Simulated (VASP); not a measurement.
# Li4GeN2 (P31m) in VASP: single point with PBE

Aim: the single point of Li4GeN2 with PBE.

Program: VASP 6.6.1. These are calculated values, not measurements. Logs are shortened: lines on timing, memory, paths and dates and some standing lists are left out, and cuts for length are marked.

## (1) The cell of the first run

The structure is trigonal, space group P31m (No. 157). The conventional cell has a = 3.959 Å, b = 3.959 Å, c = 7.534 Å, α = 90.00°, β = 90.00°, γ = 120.00°. Li (site symmetry m) has 2 N at 1.95 Å and 6 Li at 2.20 to 2.46 Å and 1 Ge at 2.57 Å within 2.6 Å. Within 3.4 Å of Li (site symmetry 3m) lie 6 N at 2.54 Å and 1 Ge at 2.79 Å and 3 Li at 2.96 Å. Ge (site symmetry 3m) has 7 Li at 2.57 to 3.32 Å within 3.4 Å. Within 2.6 Å of N (site symmetry 3) lie 6 Li at 1.95 to 2.54 Å and 3 N at 2.29 Å.

The cell was generated, and may not be a known phase.

## (2) Single point, PBE

Input file INCAR:

```
ALGO = Normal
EDIFF = 1E-6
ENCUT = 750
GGA = PE
GGA_COMPAT = False
ISIF = 2
ISMEAR = 0
LASPH = True
LCHARG = False
LREAL = False
LWAVE = False
NBANDS = 27
NELM = 120
PREC = Accurate
SIGMA = 0.15
```

Input file KPOINTS:

```
k-points
0
Gamma
  3 3 2
```

Input file POSCAR:

```
Li4GeN2
1.0
    3.9594555759      0.0000000026      0.0000000000
   -1.9797277902      3.4289891126      0.0000000000
    0.0000000000      0.0000000000      7.5337403369
Li Ge N
4 1 2
Direct
    0.3584914120      0.0000000000      0.2023253982
    0.0000000000      0.3584914120      0.2023253982
    0.6415085880      0.6415085880      0.2023253982
    0.0000000000      0.0000000000      0.5472773745
    0.0000000000      0.0000000000      0.9181420128
    0.3333333333      0.6666666667      0.3988137440
    0.6666666667      0.3333333333      0.3988137440
```

Potentials or basis: VASP PAW PBE potentials, release 64 (Li_sv, Ge_d, N).

Started as:

```sh
cat potpaw_PBE.64/Li_sv/POTCAR potpaw_PBE.64/Ge_d/POTCAR potpaw_PBE.64/N/POTCAR > POTCAR
mpirun -np 1 vasp_std > vasp.out
```

OUTCAR:

```text
EDIFF = 1E-6
   ENCUT = 750
   GGA = PE
   ISIF = 2
   ISMEAR = 0
   LASPH = True
   LREAL = False
   NELM = 120
   PREC = Accurate

 ion  position               nearest neighbor table
   1  0.358  0.000  0.202-   6 1.95   7 1.95   3 2.20   2 2.20   3 2.20   2 2.20   2 2.46   3 2.46
                             5 2.57
   2  0.000  0.358  0.202-   7 1.95   6 1.95   3 2.20   3 2.20   1 2.20   1 2.20   1 2.46   3 2.46
                             5 2.57
   3  0.642  0.642  0.202-   6 1.95   7 1.95   2 2.20   2 2.20   1 2.20   1 2.20   1 2.46   2 2.46
                             5 2.57
   4  0.000  0.000  0.547-
   5  0.000  0.000  0.918-   1 2.57   2 2.57   3 2.57
   6  0.333  0.667  0.399-   1 1.95   2 1.95   3 1.95
   7  0.667  0.333  0.399-   2 1.95   1 1.95   3 1.95

  LATTYP: Found a hexagonal cell.
 ALAT       =     3.9594555759
 C/A-ratio  =     1.9027212687

  Lattice vectors:

 A1 = (   3.9594555759,   0.0000000026,   0.0000000000)
 A2 = (  -1.9797277902,   3.4289891126,   0.0000000000)
 A3 = (   0.0000000000,   0.0000000000,   7.5337403369)

Analysis of symmetry for initial positions (statically):
=====================================================================
 Subroutine PRICEL returns:
 Original cell was already a primitive cell.

 Routine SETGRP: Setting up the symmetry group for a
 hexagonal supercell.

 Subroutine GETGRP returns: Found  6 space group operations
 (whereof  6 operations were pure point group operations)
 out of a pool of 24 trial point group operations.

The static configuration has the point symmetry C_3v.

Analysis of symmetry for dynamics (positions and initial velocities):
=====================================================================
 Subroutine PRICEL returns:
 Original cell was already a primitive cell.

 Routine SETGRP: Setting up the symmetry group for a
 hexagonal supercell.

 Subroutine GETGRP returns: Found  6 space group operations
 (whereof  6 operations were pure point group operations)
 out of a pool of 24 trial point group operations.

The dynamic configuration has the point symmetry C_3v.

 Subroutine INISYM returns: Found  6 space group operations
 (whereof  6 operations are pure point group operations),
 and found     1 'primitive' translations

----------------------------------------------------------------------------------------

                                     Primitive cell

  volume of cell :     102.2851

  direct lattice vectors                    reciprocal lattice vectors
     3.959455576  0.000000003  0.000000000     0.252559975  0.145815570  0.000000000
    -1.979727790  3.428989113  0.000000000    -0.000000000  0.291631139  0.000000000
     0.000000000  0.000000000  7.533740337     0.000000000  0.000000000  0.132736191

  length of vectors
     3.959455576  3.959455576  7.533740337     0.291631139  0.291631139  0.132736191

  position of ions in fractional coordinates (direct lattice)
     0.358491412  1.000000000  0.202325398
     1.000000000  0.358491412  0.202325398
     0.641508588  0.641508588  0.202325398
     0.000000000  0.000000000  0.547277374
     0.000000000  0.000000000  0.918142013
     0.333333333  0.666666667  0.398813744
     0.666666667  0.333333333  0.398813744

  ion indices of the primitive-cell ions
   primitive index   ion index
                 1           1
                 2           2
                 3           3
                 4           4
                 5           5
                 6           6
                 7           7

----------------------------------------------------------------------------------------

 KPOINTS: k-points

Automatic generation of k-mesh.
 Grid dimensions read from file:
 generate k-points for:    3    3    2

 Generating k-lattice:

  Cartesian coordinates                     Fractional coordinates (reciprocal lattice)
     0.084186658  0.048605190  0.000000000     0.333333333  0.000000000  0.000000000
    -0.000000000  0.097210380  0.000000000     0.000000000  0.333333333  0.000000000
     0.000000000  0.000000000  0.066368096     0.000000000  0.000000000  0.500000000

  Length of vectors
     0.097210380  0.097210380  0.066368096

  Shift w.r.t. Gamma in fractional coordinates (k-lattice)
     0.000000000  0.000000000  0.000000000

 Subroutine IBZKPT returns following result:
 ===========================================

 Found      6 irreducible k-points:

 Following reciprocal coordinates:
            Coordinates               Weight
  0.000000  0.000000  0.000000      1.000000
  0.333333 -0.000000  0.000000      6.000000
  0.333333  0.333333  0.000000      2.000000
  0.000000  0.000000  0.500000      1.000000
  0.333333 -0.000000  0.500000      6.000000
  0.333333  0.333333  0.500000      2.000000
   k-points           NKPTS =      6   k-points in BZ     NKDIM =      6   number of bands    NBANDS=     27
   number of dos      NEDOS =    301   number of ions     NIONS =      7
   total plane-waves  NPLWV =  90720
   dimension x,y,z NGX =    36 NGY =   36 NGZ =   70
   dimension x,y,z NGXF=    72 NGYF=   72 NGZF=  140
   ions per type =               4   1   2
   NGX,Y,Z   is equivalent  to a cutoff of  15.12, 15.12, 15.45 a.u.
   NGXF,Y,Z  is equivalent  to a cutoff of  30.23, 30.23, 30.89 a.u.
 SYSTEM =  unknown system
   PREC   = accura    normal or accurate (medium, high low for compatibility)
   ISTART =      0    job   : 0-new  1-cont  2-samecut
   ICHARG =      2    charge: 1-file 2-atom 10-const
   ISPIN  =      1    spin polarized calculation?
   LNONCOLLINEAR =      F non collinear calculations
   LSORBIT =      F    spin-orbit coupling
   LASPH  =      T    aspherical Exc in radial PAW
   ENCUT  =  750.0 eV  55.12 Ry    7.42 a.u.   8.84  8.84 16.82*2*pi/ulx,y,z
   NELM   =    120;   NELMIN=  2; NELMDL= -5     # of ELM steps
   EDIFF  = 0.1E-05   stopping-criterion for ELM
   LREAL  =      F    real-space projection
   EDIFFG = 0.1E-04   stopping-criterion for IOM
   NSW    =      0    number of steps for IOM
   IBRION =     -1    ionic relax: 0-MD 1-quasi-New 2-CG
   NFREE  =      0    steps in history (QN), initial steepest desc. (CG)
   ISIF   =      2    stress and relaxation
   ISYM   =      2    0-nonsym 1-usesym 2-fastsym
   POTIM  = 0.5000    time-step for ionic-motion
   TEBEG  =    0.0;   TEEND  =   0.0 temperature during run
   PSTRESS=    0.0 pullay stress
   NELECT =      36.0000    total number of electrons
   NUPDOWN=      -1.0000    fix difference up-down
   EMIN   =  10.00;   EMAX   =-10.00  energy-range for DOS
   EFERMI =   0.00;   METHOD = LEGACY
   ISMEAR =     0;   SIGMA  =   0.15  broadening in eV -4-tet -1-fermi 0-gaus
   EFERMI_NEDOS =   21; number of points for ismear=-14 and -15
   IALGO  =     38    algorithm
   IMIX   =      4    mixing-type and parameters
     AMIX     =   0.40;   BMIX     =  1.00
     AMIX_MAG =   1.60;   BMIX_MAG =  1.00
  volume/ion in A,a.u.               =      14.61        98.61
  Fermi-wavevector in a.u.,A,eV,Ry     =   1.155859  2.184257 18.177525  1.336010
  Thomas-Fermi vector in A             =   2.292484
   LORBIT       =      0    0 simple, 1 ext, 2 COOP (PROOUT), +10 PAW based schemes
   GGA     = PE    functional components
   LHFCALC =     F    Hartree Fock is set to
   AEXX    =    0.0000 exact exchange contribution
   IVDW    =     0    specifies the selected vdW correction
   LEPSILON=     F    determine dielectric tensor
   LRPA    =     F    only Hartree local field effects (RPA)
 non-spin polarized calculation
 Gauss-broadening in eV      SIGMA  =   0.15
  energy-cutoff  :      750.00
  volume of cell :      102.29
 maximum number of plane-waves:      4797
 NGX is ok and might be reduce to    36

 number of electron      35.9999989 magnetization

 Free energy of the ion-electron system (eV)
  ---------------------------------------------------
  ext. energy  EPLUGINS =         0.00000000
  ---------------------------------------------------
  free energy    TOTEN  =       -23.72627625 eV

  energy without entropy =      -23.65982992  energy(sigma->0) =      -23.69305308

 E-fermi :   1.1074     XC(G=0):  -8.5585

 val. band max:        1.0580776583   @ k =   0.3333   0.3333   0.5000
 cond. band min:       1.1160135807   @ k =   0.3333   0.3333   0.0000
 fundamental gap:      0.0579359224
 Fermi energy:         1.1074389078

 k-point     1 :       0.0000    0.0000    0.0000
  band No.  band energies     occupation
      1     -44.2980      2.00000
      2     -44.0605      2.00000
      3     -43.7693      2.00000
      4     -43.7693      2.00000
      5     -22.3671      2.00000
      6     -22.3670      2.00000
[... 19 lines left out ...]
     26       8.7360      0.00000
     27       9.1669      0.00000

 k-point     2 :       0.3333   -0.0000    0.0000
  band No.  band energies     occupation
      1     -44.2976      2.00000
      2     -43.9839      2.00000
      3     -43.8280      2.00000
      4     -43.7879      2.00000
      5     -22.3672      2.00000
      6     -22.3633      2.00000
[... 19 lines left out ...]
     26       9.1846      0.00000
     27       9.8431      0.00000

 k-point     3 :       0.3333    0.3333    0.0000
  band No.  band energies     occupation
      1     -44.2974      2.00000
      2     -43.8917      2.00000
      3     -43.8917      2.00000
      4     -43.8167      2.00000
      5     -22.3643      2.00000
      6     -22.3643      2.00000
[... 19 lines left out ...]
     26       8.6740      0.00000
     27       9.5576      0.00000

 k-point     4 :       0.0000    0.0000    0.5000
  band No.  band energies     occupation
      1     -44.2980      2.00000
      2     -44.0605      2.00000
      3     -43.7693      2.00000
      4     -43.7693      2.00000
      5     -22.3671      2.00000
      6     -22.3671      2.00000
[... 19 lines left out ...]
     26       8.1631      0.00000
     27       9.2179      0.00000

 k-point     5 :       0.3333   -0.0000    0.5000
  band No.  band energies     occupation
      1     -44.2976      2.00000
      2     -43.9839      2.00000
      3     -43.8280      2.00000
      4     -43.7879      2.00000
      5     -22.3672      2.00000
      6     -22.3633      2.00000
[... 19 lines left out ...]
     26       9.3379      0.00000
     27      10.0534      0.00000

 k-point     6 :       0.3333    0.3333    0.5000
  band No.  band energies     occupation
      1     -44.2974      2.00000
      2     -43.8917      2.00000
      3     -43.8917      2.00000
      4     -43.8167      2.00000
      5     -22.3643      2.00000
      6     -22.3643      2.00000
[... 19 lines left out ...]
     26       9.6756      0.00000
     27       9.6756      0.00000

------------------------ aborting loop because EDIFF is reached ----------------------------------------

  FORCE on cell =-STRESS in cart. coord.  units (eV):
  Direction    XX          YY          ZZ          XY          YZ          ZX
  --------------------------------------------------------------------------------------
  -------------------------------------------------------------------------------------
  Total       -0.1311315     -0.1311315      0.1101037     -0.0000000      0.0000000      0.0000000
  in kB       -2.0540234     -2.0540234      1.7246468     -0.0000000      0.0000000      0.0000000
  external PRESSURE =      -0.7944667 kB  Pullay stress =       0.0000000 kB

 VOLUME and BASIS-vectors are now :
 -----------------------------------------------------------------------------
  energy-cutoff  :      750.00
  volume of cell :      102.29
      direct lattice vectors                 reciprocal lattice vectors
     3.959455576  0.000000003  0.000000000     0.252559975  0.145815570  0.000000000
    -1.979727790  3.428989113  0.000000000    -0.000000000  0.291631139  0.000000000
     0.000000000  0.000000000  7.533740337     0.000000000  0.000000000  0.132736191

 POSITION                                       TOTAL-FORCE (eV/Angst)
 -----------------------------------------------------------------------------------
      1.41943      0.00000      1.52427        -0.043332     -0.000000     -0.032109
     -0.70972      1.22926      1.52427         0.021666     -0.037527     -0.032109
      1.27001      2.19973      1.52427         0.021666      0.037527     -0.032109
      0.00000      0.00000      4.12305         0.000000      0.000000     -0.061308
      0.00000      0.00000      6.91704         0.000000      0.000000     -0.003569
     -0.00000      2.28599      3.00456         0.000000      0.000000      0.080602
      1.97973      1.14300      3.00456         0.000000      0.000000      0.080602
 -----------------------------------------------------------------------------------
    total drift:                               -0.000000     -0.000000     -0.002649

  FREE ENERGIE OF THE ION-ELECTRON SYSTEM (eV)
  ---------------------------------------------------
  free  energy   TOTEN  =       -23.7262762506 eV

  energy  without entropy=      -23.6598299184  energy(sigma->0) =      -23.69305308
```

Wall time 51 s (1 thread of Intel Xeon 8481C, shared host); peak memory 0.29 GiB.

Results:

| Quantity | Value |
| --- | --- |
| Free energy | -23.7263 eV |
| Pressure | -0.1 GPa |
| Largest force | 0.081 eV/Å |
| Band gap on the k mesh | zero (bands 18 and 19 overlap by 0.64 eV) |

Forces on the atoms (eV/Å):
```
Li  -0.043  0.000 -0.032
Li   0.022 -0.038 -0.032
Li   0.022  0.038 -0.032
Li   0.000  0.000 -0.061
Ge   0.000  0.000 -0.004
N    0.000  0.000  0.081
N    0.000  0.000  0.081
```

Caveat: the k points lie up to 0.61 Å⁻¹ apart, too coarse for converged energies and pressures of a metal.

The gap in the log of VASP goes by the Fermi energy; the results here count the filled bands.